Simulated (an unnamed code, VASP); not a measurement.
## One calculation of Hf3N4, two programs

```
CELL_PARAMETERS angstrom
0.00000 4.54689 4.54689
4.54689 0.00000 4.54689
4.54689 4.54689 0.00000
ATOMIC_POSITIONS crystal
Hf 0.62500 0.62500 0.12500
Hf 0.62500 0.62500 0.62500
Hf 0.25000 0.25000 0.25000
Hf 0.62500 0.12500 0.62500
Hf 0.00000 0.00000 0.00000
Hf 0.12500 0.62500 0.62500
N 0.86715 0.86715 0.39855
N 0.86715 0.39855 0.86715
N 0.39855 0.86715 0.86715
N 0.86715 0.86715 0.86715
N 0.38285 0.38285 0.38285
N 0.85145 0.38285 0.38285
N 0.38285 0.38285 0.85145
N 0.38285 0.85145 0.38285
```

Alike in both runs: functional PBEsol; k mesh 6 × 6 × 6; occupations gaussian, width 0.02 eV; no spin polarisation.

The unnamed code relaxed the structure, and its values are those at the end. VASP's run is a single point on that final structure, the one shown.

```csv
,VASP,unnamed code
version,VASP 6.6.1,unnamed code
potentials or method,"VASP PAW PBE potentials, release 64 (Hf_pv, N)","scalar-relativistic, plane waves, PAW"
plane-wave cutoff (eV),600,420
valence electrons in the cell,100,196
```

|  | VASP | unnamed code | unnamed code less VASP |
| --- | --- | --- | --- |
| gap on the k mesh at the Fermi level (eV) | 0.85 | 0.83 | -0.016 |
| least direct gap on the mesh (eV) | 1.02 | 0.99 | -0.029 |
| pressure (GPa) | -8.0 | -6.4 | +1.68 |
| rms of the force components (eV/Å) | 0.019 | 0.005 | -0.0140 |

VASP's potentials were made for PBE, not for PBEsol. The functional is the same, so the differences come from potentials, cutoffs and numerics. VASP's potentials hold 100 valence electrons a cell and the unnamed code's 196, so a difference there can come from the potentials and not from the codes. The unnamed code's warnings: stress scf threshold loose.

Neither program's run includes spin-orbit coupling.

How long it took:

- unnamed code: 8.4 s of wall time on 4 threads of a virtual AMD Turin (Zen 5), started by `dft run input.yaml --threads 4 --pin off --max-ram 10240MiB --backend cpu --events-out ev --progress --plain --runs-dir out`.

Each time is that of a single run on a shared host, so it is rough. The unnamed code's time covers its whole relaxation, of 2 steps. The unnamed code was a development build.
